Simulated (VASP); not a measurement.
# Si8N (a cell with a defect): single point with PBE

System: Si8N (a cell with a defect).

```
CELL_PARAMETERS angstrom
4.72183 2.72615 1.88746
-4.72183 2.72615 1.88746
0.00000 -5.45229 1.88746
ATOMIC_POSITIONS crystal
Si 0.01980 0.71790 0.52168
Si 0.98020 0.28210 0.47832
Si 0.71400 0.71400 0.71400
Si 0.28210 0.47832 0.98020
Si 0.47832 0.98020 0.28210
Si 0.71790 0.52168 0.01980
Si 0.28600 0.28600 0.28600
Si 0.52168 0.01980 0.71790
N 0.55124 0.77168 0.10314
```

* Program: VASP 6.6.1
* Task: single point
* Functional: PBE
* Potentials or basis: VASP PAW PBE potentials, release 64 (Si, N)
* Cutoff: 520 eV
* k mesh: 6 × 6 × 6
* Occupations: gaussian, width 0.15 eV
* Spin: no spin polarisation

| Item | Value |
| --- | --- |
| Pressure | 11.5 GPa |
| Largest force | 8.797 eV/Å |
| Band gap on the k mesh | zero (an odd number of electrons rules out a gap without spin polarisation) |

Forces on the atoms (eV/Å):
```
Si   0.114  0.075  0.102
Si  -0.178 -0.203  0.934
Si   0.325  0.357  0.082
Si   0.233 -4.357 -7.639
Si  -4.778 -1.666  3.828
Si   0.304  0.692  1.377
Si  -0.076  0.260 -0.317
Si   0.179 -0.028 -0.399
N    3.877  4.870  2.032
```

Stress tensor (GPa, compression positive):
```
 9.46  1.26 -5.30
 1.26  8.08  5.00
-5.30  5.00 17.10
```

Levels at points of the mesh, in eV from the Fermi level:
```
           k point  band 16  band 17  band 18  band 19  band 20  band 21  band 22  band 23
(0.00, 0.00, 0.00)    -1.87    -0.96     0.02     0.40     1.20     2.28     2.78     3.76
(0.50, 0.00, 0.00)    -1.73    -1.61    -0.49    -0.02     0.66     1.03     2.04     2.39
(0.00, 0.50, 0.00)    -1.50    -1.05    -0.78    -0.47     0.87     1.06     2.19     2.31
(0.00, 0.00, 0.50)    -1.63    -1.16    -0.51     0.01     0.85     1.38     1.46     2.20
(0.50, 0.50, 0.00)    -1.94    -1.43    -0.99     0.50     0.53     1.18     2.14     2.43
(0.50, 0.00, 0.50)    -1.63    -1.20    -0.70    -0.01     0.44     1.54     1.80     2.31
(0.00, 0.50, 0.50)    -1.57    -1.33    -0.35    -0.29     1.04     1.22     1.69     2.11
(0.50, 0.50, 0.50)    -1.15    -0.77     0.08     0.53     1.27     2.22     2.77     2.88
```

It took 16 min on 1 thread of Oxide Virtual Turin-like Processor (shared host), peak memory 0.5 GiB.

Caveat: an odd number of electrons without spin polarisation forces a metal; a magnetic or distorted state may lie lower.
